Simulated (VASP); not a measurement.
Runs of VASP 6.6.1 on CoSi2. The structure is that of space group Fm-3m (No. 225), or close to it. The cells are those of the table. 

```csv
task,cell,cutoff (eV),gap on the mesh (eV),pressure (GPa)
single point,"a = 3.752 Å, angles 60.0°, 3 atoms",520,none,5.7
relaxation of cell and atoms,"relaxed from a = 3.787 Å, angles 60.0°, 3 atoms",600,none,0.0
single point,"a = 3.864 Å, angles 60.0°, 3 atoms",520,none,-9.3
single point,"a = 3.828 Å, angles 60.0°, 3 atoms",520,none,(b)
single point,"a = 3.632 Å, angles 60.0°, 3 atoms",520,none,30.3
single point,"a = 3.790 Å, angles 60.0°, 3 atoms",520,none,-0.2
single point,"a = 3.673 Å, angles 60.0°, 3 atoms",520,none,20.7
single point,"a = 3.713 Å, angles 60.0°, 3 atoms",520,none,12.6
single point,"a = 3.912 Å, angles 60.0°, 3 atoms",520,none,(a)
```

Alike in all rows: level PBE; potentials or basis VASP PAW PBE potentials, release 64 (Co, Si); no spin polarisation; k mesh 14 × 14 × 14; smearing gaussian 0.1 eV.

Task: Fill in the values left out.

Result: (a) -13.7; (b) -5.2.

Caveats: the run has no spin polarisation; the cell stands under pressure (at least some runs); the cell stands under tension (at least some runs).

A gap of «none» marks levels without a gap at the run's occupations.

Wall times with 3 atoms in the input: PBE single point (8 runs), 30 to 49 s each; PBE cell relaxation, 69 s. They ran on one MPI rank of Intel Xeon Platinum 8559C (Emerald Rapids). Launch command: `mpirun -np 1 vasp_std > vasp.out`. This isn't a like-for-like benchmark. The hosts were shared with other jobs.
